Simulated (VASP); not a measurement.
Set up this calculation in VASP 6.6.1, as the native input.

```yaml
Task: single point
Functional: LDA
Potentials_or_basis: VASP PAW LDA potentials, release 64 (Y_sv)
Cutoff: 520 eV
k_mesh: 18 × 18 × 18
Occupations: gaussian, width 0.15 eV
Spin: no spin polarisation
Dipole_correction: no
Further_INCAR_settings: ALGO = Normal; EDIFF = 1e-06; NBANDS = 12
```

The structure of Y lies in POSCAR:

```
Y
1.0
   -1.0436346030      2.0872692060      2.0872692060
    2.0872692060     -1.0436346030      2.0872692060
    2.0872692060      2.0872692060     -1.0436346030
Y
1
Direct
    0.0000000000      0.0000000000      0.0000000000
```

This isn't the form of Y at room conditions, which is hcp.

This cell differs from its parent crystal: ratio of the length along [111] to the lengths across it x 0.5, volume and fractional coordinates fixed.

The input as run:

INCAR

```
SYSTEM = Y
PREC     = Accurate       ! precision mode
ENCUT    = 520            ! plane-wave cutoff, eV
EDIFF    = 1E-6           ! SCF threshold, eV
ISMEAR   = 0              ! smearing method
SIGMA    = 0.15           ! smearing width, eV
LREAL    = .FALSE.        ! projectors in reciprocal space
LASPH    = .TRUE.         ! aspherical terms in the spheres
NELM     = 100            ! most SCF steps
ALGO     = Normal         ! electronic algorithm
ISIF     = 2              ! what is computed and relaxed
LWAVE    = .FALSE.        ! write WAVECAR
LCHARG   = .FALSE.        ! write CHGCAR
GGA      = CA             ! functional
NBANDS   = 12             ! bands
```

KPOINTS

```
regular mesh
0
G
  18 18 18
  0 0 0
```

Potentials or basis: VASP PAW LDA potentials, release 64 (Y_sv).

Launch:

```bash
$ cat potpaw_LDA.64/Y_sv/POTCAR > POTCAR
$ mpirun -np 1 vasp_std > vasp.out
```

Results of the run:

```
Pressure               : -0.1 GPa
Band gap on the k mesh : zero (an odd number of electrons rules out a gap without spin polarisation)
```

Wall time 34 s on 1 thread of Intel(R) Xeon(R) Platinum 8488C (Sapphire Rapids), on a shared host, peak memory 0.21 GiB.
